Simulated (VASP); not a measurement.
# F (Pm-3m) in VASP: relaxation of cell and atoms with LDA

Aim: the relaxation of cell and atoms of F with LDA.

Program: VASP 6.6.1. These are calculated values, not measurements. Logs are shortened: lines on timing, memory, paths and dates and some standing lists are left out, and cuts for length are marked.

## 1. The cell of the first run

Symmetry: Pm-3m, No. 221, cubic system. Conventional cell: a = 1.823 Å, b = 1.823 Å, c = 1.823 Å, α = 90.00°, β = 90.00°, γ = 90.00°. Within 2.4 Å of F (site symmetry m-3m) lie 6 F at 1.82 Å.

## 2. Relaxation of cell and atoms, LDA, target pressure 93 GPa, at which the enthalpy is minimised

File INCAR:

```
ALGO = Normal
EDIFF = 1E-7
EDIFFG = -0.005
ENCUT = 600
GGA = CA
GGA_COMPAT = False
IBRION = 2
ISIF = 3
ISMEAR = -1
LASPH = True
LCHARG = False
LREAL = False
LWAVE = False
NELM = 120
NELMIN = 4
NSW = 60
PREC = Accurate
PSTRESS = 930.0
SIGMA = 0.1
```

File KPOINTS:

```
k-points
0
Gamma
  18 18 18
```

File POSCAR:

```
F
1.0
    1.8234809397      0.0000000000      0.0000000000
    0.0000000000      1.8234809397      0.0000000000
    0.0000000000      0.0000000000      1.8234809397
F
1
Direct
    0.0000000000      0.0000000000      0.0000000000
```

Potentials or basis: VASP PAW LDA potentials, release 64 (F).

Launch:

```
$ cat potpaw_LDA.64/F/POTCAR > POTCAR
$ mpirun -np 1 vasp_std > vasp.out
```

OUTCAR:

```text
EDIFF = 1E-7
   EDIFFG = -0.005
   ENCUT = 600
   GGA = CA
   IBRION = 2
   ISIF = 3
   ISMEAR = -1
   LASPH = True
   LREAL = False
   NELM = 120
   NELMIN = 4
   NSW = 60
   PREC = Accurate
   PSTRESS = 930.0

 ion  position               nearest neighbor table
   1  0.000  0.000  0.000-

  LATTYP: Found a simple cubic cell.
 ALAT       =     1.8234809397

  Lattice vectors:

 A1 = (   1.8234809397,   0.0000000000,   0.0000000000)
 A2 = (   0.0000000000,   1.8234809397,   0.0000000000)
 A3 = (   0.0000000000,   0.0000000000,   1.8234809397)

Analysis of symmetry for initial positions (statically):
=====================================================================
 Subroutine PRICEL returns:
 Original cell was already a primitive cell.

 Routine SETGRP: Setting up the symmetry group for a
 simple cubic supercell.

 Subroutine GETGRP returns: Found 48 space group operations
 (whereof 48 operations were pure point group operations)
 out of a pool of 48 trial point group operations.

The static configuration has the point symmetry O_h .

Analysis of symmetry for dynamics (positions and initial velocities):
=====================================================================
 Subroutine PRICEL returns:
 Original cell was already a primitive cell.

 Routine SETGRP: Setting up the symmetry group for a
 simple cubic supercell.

 Subroutine GETGRP returns: Found 48 space group operations
 (whereof 48 operations were pure point group operations)
 out of a pool of 48 trial point group operations.

The dynamic configuration has the point symmetry O_h .

 Subroutine INISYM returns: Found 48 space group operations
 (whereof 48 operations are pure point group operations),
 and found     1 'primitive' translations

----------------------------------------------------------------------------------------

                                     Primitive cell

  volume of cell :       6.0632

  direct lattice vectors                    reciprocal lattice vectors
     1.823480940  0.000000000  0.000000000     0.548401674  0.000000000  0.000000000
     0.000000000  1.823480940  0.000000000     0.000000000  0.548401674  0.000000000
     0.000000000  0.000000000  1.823480940     0.000000000  0.000000000  0.548401674

  length of vectors
     1.823480940  1.823480940  1.823480940     0.548401674  0.548401674  0.548401674

  position of ions in fractional coordinates (direct lattice)
     0.000000000  0.000000000  0.000000000

  ion indices of the primitive-cell ions
   primitive index   ion index
                 1           1

----------------------------------------------------------------------------------------

 KPOINTS: k-points

Automatic generation of k-mesh.
 Grid dimensions read from file:
 generate k-points for:   18   18   18

 Generating k-lattice:

  Cartesian coordinates                     Fractional coordinates (reciprocal lattice)
     0.030466760  0.000000000  0.000000000     0.055555556  0.000000000  0.000000000
     0.000000000  0.030466760  0.000000000     0.000000000  0.055555556  0.000000000
     0.000000000  0.000000000  0.030466760     0.000000000  0.000000000  0.055555556

  Length of vectors
     0.030466760  0.030466760  0.030466760

  Shift w.r.t. Gamma in fractional coordinates (k-lattice)
     0.000000000  0.000000000  0.000000000

 Subroutine IBZKPT returns following result:
 ===========================================

 Found    220 irreducible k-points:

 Following reciprocal coordinates:
            Coordinates               Weight
  0.000000  0.000000  0.000000      1.000000
  0.055556  0.000000  0.000000      6.000000
  0.111111  0.000000  0.000000      6.000000
  0.166667  0.000000  0.000000      6.000000
  0.222222  0.000000  0.000000      6.000000
  0.277778  0.000000  0.000000      6.000000
[... 16 lines left out ...]
  0.277778  0.111111  0.000000     24.000000
  0.333333  0.111111  0.000000     24.000000
 [... further k-points ...]
   k-points           NKPTS =    220   k-points in BZ     NKDIM =    220   number of bands    NBANDS=      7
   number of dos      NEDOS =    301   number of ions     NIONS =      1
   total plane-waves  NPLWV =   4096
   dimension x,y,z NGX =    16 NGY =   16 NGZ =   16
   dimension x,y,z NGXF=    32 NGYF=   32 NGZF=   32
   ions per type =               1
   NGX,Y,Z   is equivalent  to a cutoff of  14.59, 14.59, 14.59 a.u.
   NGXF,Y,Z  is equivalent  to a cutoff of  29.17, 29.17, 29.17 a.u.
 SYSTEM =  unknown system
   PREC   = accura    normal or accurate (medium, high low for compatibility)
   ISTART =      0    job   : 0-new  1-cont  2-samecut
   ICHARG =      2    charge: 1-file 2-atom 10-const
   ISPIN  =      1    spin polarized calculation?
   LNONCOLLINEAR =      F non collinear calculations
   LSORBIT =      F    spin-orbit coupling
   LASPH  =      T    aspherical Exc in radial PAW
   ENCUT  =  600.0 eV  44.10 Ry    6.64 a.u.   3.64  3.64  3.64*2*pi/ulx,y,z
   NELM   =    120;   NELMIN=  4; NELMDL= -5     # of ELM steps
   EDIFF  = 0.1E-06   stopping-criterion for ELM
   LREAL  =      F    real-space projection
   EDIFFG = -.5E-02   stopping-criterion for IOM
   NSW    =     60    number of steps for IOM
   IBRION =      2    ionic relax: 0-MD 1-quasi-New 2-CG
   NFREE  =      1    steps in history (QN), initial steepest desc. (CG)
   ISIF   =      3    stress and relaxation
   ISYM   =      2    0-nonsym 1-usesym 2-fastsym
   POTIM  = 0.5000    time-step for ionic-motion
   TEBEG  =    0.0;   TEEND  =   0.0 temperature during run
   PSTRESS=  930.0 pullay stress
   NELECT =       7.0000    total number of electrons
   NUPDOWN=      -1.0000    fix difference up-down
   EMIN   =  10.00;   EMAX   =-10.00  energy-range for DOS
   EFERMI =   0.00;   METHOD = LEGACY
   ISMEAR =    -1;   SIGMA  =   0.10  broadening in eV -4-tet -1-fermi 0-gaus
   EFERMI_NEDOS =   21; number of points for ismear=-14 and -15
   IALGO  =     38    algorithm
   IMIX   =      4    mixing-type and parameters
     AMIX     =   0.40;   BMIX     =  1.00
     AMIX_MAG =   1.60;   BMIX_MAG =  1.00
  volume/ion in A,a.u.               =       6.06        40.92
  Fermi-wavevector in a.u.,A,eV,Ry     =   1.717406  3.245427 40.130153  2.949483
  Thomas-Fermi vector in A             =   2.794412
   LORBIT       =      0    0 simple, 1 ext, 2 COOP (PROOUT), +10 PAW based schemes
   GGA     = CA    functional components
   LHFCALC =     F    Hartree Fock is set to
   AEXX    =    0.0000 exact exchange contribution
   IVDW    =     0    specifies the selected vdW correction
   LEPSILON=     F    determine dielectric tensor
   LRPA    =     F    only Hartree local field effects (RPA)
 conjugate gradient relaxation of ions
 non-spin polarized calculation
  energy-cutoff  :      600.00
  volume of cell :        6.06
 maximum number of plane-waves:       216
 NGX is ok and might be reduce to    16

--------------------------------------- Ionic step        1  -------------------------------------------

 number of electron       6.9999992 magnetization

 Free energy of the ion-electron system (eV)
  ---------------------------------------------------
  ext. energy  EPLUGINS =         0.00000000
  ---------------------------------------------------
  free energy    TOTEN  =        -0.84611325 eV

  energy without entropy =       -0.82011635  energy(sigma->0) =       -0.83311480

------------------------ aborting loop because EDIFF is reached ----------------------------------------

  FORCE on cell =-STRESS in cart. coord.  units (eV):
  Direction    XX          YY          ZZ          XY          YZ          ZX
  --------------------------------------------------------------------------------------
  -------------------------------------------------------------------------------------
  Total        4.3909556      4.3909556      4.3909556     -0.0000000     -0.0000000     -0.0000000
  in kB     1160.2883937   1160.2883937   1160.2883937     -0.0000000     -0.0000000     -0.0000000
  external PRESSURE =     230.2883937 kB  Pullay stress =     930.0000000 kB
[... 22 lines left out ...]
  enthalpy is  TOTEN    =         2.6733468851 eV   P V=        3.5194601368

--------------------------------------- Ionic step        2  -------------------------------------------

 number of electron       7.0000007 magnetization

 E-fermi :   1.6871     XC(G=0): -13.1954

 val. band max:        1.6859714872   @ k =   0.2778   0.0556   0.0000
 cond. band min:       1.6883415545   @ k =   0.3333   0.2778   0.1111
 fundamental gap:      0.0023700673
 Fermi energy:         1.6870501077

 k-point     1 :       0.0000    0.0000    0.0000
  band No.  band energies     occupation
      1     -24.5550      2.00000
      2       1.4386      1.84607
      3       1.4386      1.84607
      4       1.4386      1.84607
      5      17.0044      0.00000
      6      32.6430      0.00000
      7      32.6430      0.00000
[... 301 lines left out ...]
  enthalpy is  TOTEN    =         2.6544031693 eV   P V=        3.6818784918

--------------------------------------- Ionic step        4  -------------------------------------------

 number of electron       7.0000006 magnetization

 Free energy of the ion-electron system (eV)
  ---------------------------------------------------
  ext. energy  EPLUGINS =         0.00000000
  ---------------------------------------------------
  free energy    TOTEN  =        -1.02362250 eV

  energy without entropy =       -0.99600434  energy(sigma->0) =       -1.00981342

 E-fermi :   2.9681     XC(G=0): -13.6782

 val. band max:        2.9614240034   @ k =   0.2778   0.0556   0.0000
 cond. band min:       2.9714240038   @ k =   0.2778   0.0556   0.0556
 fundamental gap:      0.0100000004
 Fermi energy:         2.9681302765

 k-point     1 :       0.0000    0.0000    0.0000
  band No.  band energies     occupation
      1     -24.3890      2.00000
      2       2.6771      1.89666
      3       2.6771      1.89666
      4       2.6771      1.89666
      5      19.1343      0.00000
      6      34.4686      0.00000
      7      34.4686      0.00000
[... 258 lines left out ...]
  FREE ENERGIE OF THE ION-ELECTRON SYSTEM (eV)
  ---------------------------------------------------
  free  energy   TOTEN  =        -1.0236224962 eV

  energy  without entropy=       -0.9960043433  energy(sigma->0) =       -1.00981342

  enthalpy is  TOTEN    =         2.6543917783 eV   P V=        3.6780142745

 reached required accuracy - stopping structural energy minimisation
```

It took 12 s on 1 thread of Intel Xeon 8481C, shared host; peak memory 0.11 GiB.

What came out:

```
Free energy                                                : -1.0236 eV
Relaxed volume                                             : 6.34 Å³/atom
Relaxed cell                                               : a = 1.850 Å, b = 1.850 Å, c = 1.850 Å, α = 90.00°, β = 90.00°, γ = 90.00°
Space group after relaxing (to 0.1 Å)                      : Pm-3m (No. 221)
Energy change on relaxing (the run minimises the enthalpy) : -177.5 meV/atom
Ionic steps                                                : 4
Pressure after relaxing                                    : 93.0 GPa
Band gap on the k mesh                                     : zero (an odd number of electrons rules out a gap without spin polarisation)
```

The path:
```
step  energy change (eV)  largest force (eV/Å)  pressure (GPa)  volume (Å³)
   1              0.0000                0.0000          116.03         6.06
   2             -0.4238                0.0000           59.61         6.86
   3             -0.1814                0.0000           92.47         6.34
   4             -0.1775                0.0000           92.98         6.34
```

Final structure:
```yaml
crystal:
  lattice:
    - [1.85046, 0.00000, 0.00000]
    - [0.00000, 1.85046, 0.00000]
    - [0.00000, 0.00000, 1.85046]
  atoms:
    - { symbol: F, position: [0.00000, 0.00000, 0.00000] }
```

Caveat: the cell is relaxed towards a set pressure, so the run minimises the enthalpy, not the energy; an odd number of electrons without spin polarisation forces a metal; a magnetic or distorted state may lie lower.
